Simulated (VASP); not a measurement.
A run of VASP 6.6.1 is set up as follows.

The input INCAR:

```
PREC = Accurate
ENCUT = 500
EDIFF = 1E-6
ISMEAR = -1
SIGMA = 0.1
LREAL = False
LASPH = True
NELM = 120
ALGO = Normal
ISIF = 2
LWAVE = False
LCHARG = False
NBANDS = 19
GGA_COMPAT = False
```

Contents of KPOINTS:

```
Automatic mesh
0
Gamma
  9 9 4
```

File POSCAR:

```
Cd
1.0
    2.9100905945      0.0000000000      0.0000000000
   -1.4550452973      2.5202123822      0.0000000000
    0.0000000000      0.0000000000      5.4879436592
Cd
2
Direct
    0.3333333333      0.6666666667      0.2500000000
    0.6666666667      0.3333333333      0.7500000000
```

Potentials or basis: VASP PAW LDA potentials, release 64 (Cd).

Launch:

```bash
$ cat potpaw_LDA.64/Cd/POTCAR > POTCAR
$ mpirun -np 1 vasp_std > vasp.out
```

Problem. Estimate the pressure.

Solution. 0.6 GPa.

Problem. What does it give for the band gap on the k mesh?

Solution. Zero (bands 12 and 13 overlap by 4.06 eV).

Stress tensor (GPa, compression positive):
```
0.41 0.00 0.00
0.00 0.41 0.00
0.00 0.00 1.13
```

Run time: the LDA single point behind this (2 atoms in its input) took 33 s on one MPI rank of AMD EPYC 7R13. The host was shared with other jobs.
